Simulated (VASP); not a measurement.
Write the native input for VASP 6.6.1 that does the following.

| Item | Value |
| --- | --- |
| Task | single point |
| Functional | PBEsol |
| Dispersion | D4 |
| Potentials or basis | VASP PAW PBE potentials, release 64 (O, Hf_pv, C) |
| Cutoff | 520 eV |
| k mesh | 12 × 12 × 1 |
| Occupations | gaussian, width 0.04 eV |
| Spin | no spin polarisation |
| Dipole correction | yes |
| Further INCAR settings | ALGO = Normal; EDIFF = 1e-06; NBANDS = 26; NELMDL = -8 |

The structure of Hf2CO2 (g.b) lies in POSCAR:

```
Hf2CO2
1.0
    3.2130557130      0.0000000000      0.0000000000
   -1.6065278565      2.7825878712      0.0000000000
    0.0000000000      0.0000000000     25.9800000000
O Hf C
2 2 1
Direct
    0.0000000000      0.0000000000      0.5305842936
    0.3333333333      0.6666666667      0.7083352158
    0.3333333333      0.6666666667      0.5667011880
    0.0000000000      0.0000000000      0.6720986347
    0.6666666667      0.3333333333      0.6193788707
```

The input as run:

INCAR

```
SYSTEM = Hf2CO2
ALGO = Normal ; DIPOL = 0.5 0.5 0.619
EDIFF = 1E-6 ; ENCUT = 520
GGA = PS ; GGA_COMPAT = .FALSE.
IDIPOL = 3 ; ISIF = 2
ISMEAR = 0 ; IVDW = 13
LASPH = .TRUE. ; LCHARG = .FALSE.
LDIPOL = .TRUE. ; LREAL = .FALSE.
LWAVE = .FALSE. ; NBANDS = 26
NELM = 120 ; NELMDL = -8
PREC = Accurate ; SIGMA = 0.04
```

KPOINTS

```
k-points
0
G
  12 12 1
  0 0 0
```

Potentials or basis: VASP PAW PBE potentials, release 64 (O, Hf_pv, C).

The run is started by

```sh
$ cat potpaw_PBE.64/O/POTCAR potpaw_PBE.64/Hf_pv/POTCAR potpaw_PBE.64/C/POTCAR > POTCAR
$ mpirun -np 1 vasp_std > vasp.out
```

Results of the run:

- Largest force: 0.182 eV/Å
- Band gap on the k mesh: 0.89 eV, indirect (least direct gap 2.01 eV)
- Dispersion energy per atom: -0.081 eV

Caveat: the PAW data sets were made with another functional, which shifts forces and pressure a little; spin-orbit coupling is left out, which moves the levels of the heavy elements.

Wall time 2.4 min on 1 thread of Intel(R) Xeon(R) Platinum 8375C CPU @ 2.90GHz (Ice Lake), on a shared host, peak memory 0.39 GiB.
